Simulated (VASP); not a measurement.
Wanted: the native input for a VASP 6.6.1 run.

```yaml
Task: single point
Functional: PBEsol
Dispersion: D3(BJ)
Potentials_or_basis: VASP PAW PBE potentials, release 64 (Se, W_sv)
Cutoff: 400 eV
k_mesh: 12 × 12 × 1
Occupations: gaussian, width 0.03 eV
Spin: no spin polarisation
Dipole_correction: yes
Further_INCAR_settings: ALGO = Normal; EDIFF = 1e-06; NBANDS = 20; NELMDL = -8
```

The structure of WSe2 lies in POSCAR:

```
WSe2
1.0
    3.2404365391      0.0000000000      0.0000000000
   -1.6202182695      2.8063003622      0.0000000000
    0.0000000000      0.0000000000     30.5199999966
Se W
2 1
Direct
    0.6666666667      0.3333333333      0.2293367556
    0.6666666667      0.3333333333      0.3394705839
    0.3333333333      0.6666666667      0.2844036698
```

The input as run:

INCAR

```
SYSTEM = WSe2
  PREC = Accurate
  ENCUT = 400
  EDIFF = 1E-6
  ISMEAR = 0
  SIGMA = 0.03
  LREAL = .False.
  LASPH = .True.
  NELM = 120
  ALGO = Normal
  ISIF = 2
  LWAVE = .False.
  LCHARG = .False.
  LDIPOL = .True.
  IDIPOL = 3
  DIPOL = 0.5 0.5 0.284
  GGA = PS
  IVDW = 12
  NBANDS = 20
  GGA_COMPAT = .False.
  NELMDL = -8
```

KPOINTS

```
regular mesh
0
Gamma
  12 12 1
  0 0 0
```

Potentials or basis: VASP PAW PBE potentials, release 64 (Se, W_sv).

The run is started by

```sh
$ cat potpaw_PBE.64/Se/POTCAR potpaw_PBE.64/W_sv/POTCAR > POTCAR
$ mpirun -np 1 vasp_std > vasp.out
```

Results of the run:

| Property | Result |
| --- | --- |
| Largest force | 0.066 eV/Å |
| Band gap on the k mesh | 1.65 eV (least direct gap 1.81 eV) |
| Dispersion energy per atom | -0.292 eV |

Caveat: the PAW data sets were made with another functional, which shifts forces and pressure a little; spin-orbit coupling is left out, which moves the levels of the heavy elements.

Wall time 110 s on 1 thread of Intel(R) Xeon(R) Processor (Emerald Rapids), with other jobs on the host, peak memory 0.36 GiB.
